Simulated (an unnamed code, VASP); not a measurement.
# Two plane-wave programs on Sb

POSCAR

```
Sb
1.0
    3.1600000000      0.0000000000      0.0000000000
    0.0000000000      3.1600000000      0.0000000000
    0.0000000000      0.0000000000      3.1600000000
Sb
1
Direct
    0.0000000000      0.0000000000      0.0000000000
```

Contents of INCAR.step1:

```
SYSTEM = Sb
PREC = Accurate ; ENCUT = 500
EDIFF = 1E-5 ; ISMEAR = -1
SIGMA = 0.05 ; LREAL = .FALSE.
LASPH = .TRUE. ; NELM = 300
ALGO = All ; ISIF = 2
LWAVE = .TRUE. ; LCHARG = .FALSE.
GGA = PE ; NBANDS = 8
GGA_COMPAT = .FALSE. ; ISEARCH = 1
KPAR = 4
```

The input INCAR.step2:

```
SYSTEM = Sb
PREC = Accurate ; ENCUT = 500
EDIFF = 1E-6 ; ISMEAR = -1
SIGMA = 0.05 ; LREAL = .FALSE.
LASPH = .TRUE. ; NELM = 300
ALGO = All ; ISIF = 2
LWAVE = .FALSE. ; LCHARG = .FALSE.
METAGGA = R2SCAN ; LHFCALC = .TRUE.
AEXX = 0.25 ; LMIXTAU = .TRUE.
PRECFOCK = Normal ; ISTART = 1
NBANDS = 8 ; GGA_COMPAT = .FALSE.
ISEARCH = 1 ; KPAR = 4
```

Contents of KPOINTS:

```
Automatic mesh
0
G
  5 5 5
  0 0 0
```

input.yaml

```yaml
crystal:
  lattice:
    - [3.16, 0.0, 0.0]
    - [0.0, 3.16, 0.0]
    - [0.0, 0.0, 3.16]
  atoms:
    - { symbol: Sb, position: [0.0, 0.0, 0.0] }
hamiltonian:
  xc: r2scan0
  pseudopotentials: { kind: paw }
kpoints:
  mp_grid: { grid: [5, 5, 5] }
scf:
  occupations: { method: fermi_dirac, width: 0.05 }
output:
  forces: true
  stress: true
  eigenvalues: true
```

Alike in both runs: task single point; functional r2SCAN0; k mesh 5 × 5 × 5; occupations fermi-dirac, width 0.05 eV; no spin polarisation.

|  | VASP | unnamed code |
| --- | --- | --- |
| version | VASP 6.6.1 | unnamed code |
| potentials or method | VASP PAW PBE potentials, release 64 (Sb) | unnamed-code PAW |
| plane-wave cutoff (eV) | 500 | 500 |
| valence electrons in the cell | 5 | 15 |

The unnamed code gave:

- gap on the k mesh at the Fermi level (eV): none
- pressure (GPa): -4.9

**Question.** What did VASP give for the same quantities?

**Answer.** gap on the k mesh at the Fermi level (eV): none; pressure (GPa): -5.9.

VASP's potentials were made for PBE, not for r2SCAN0. A gap of «none» marks a metal or a gap that the smearing closes. With one functional, cell and mesh, what is left measures potentials, basis and numerics. VASP's potentials hold 5 valence electrons a cell and the unnamed code's 15, so a difference there can come from the potentials and not from the codes.

The k mesh is coarse, so the values compare programs but aren't converged. Spin-orbit coupling is off throughout.

Run times:

|  | VASP | unnamed code |
| --- | --- | --- |
| wall time | not given | 23 s |
| run on | 4 cores (one MPI rank each) | 2 threads |
| processor | Intel Xeon 6975P-C (Granite Rapids) | Intel Xeon at 2.7 GHz |
| launch command | `mpirun -np 4 vasp_std > vasp.out` | `dft run input.yaml --threads 2 --pin off --max-ram 5632MiB --backend cpu --events-out ev --progress --plain --runs-dir out` |

Each run was timed once on a host shared with other jobs, which can slow it. A time includes anything else that the run computed. The unnamed code was a development build. These times show the scale of the cost.
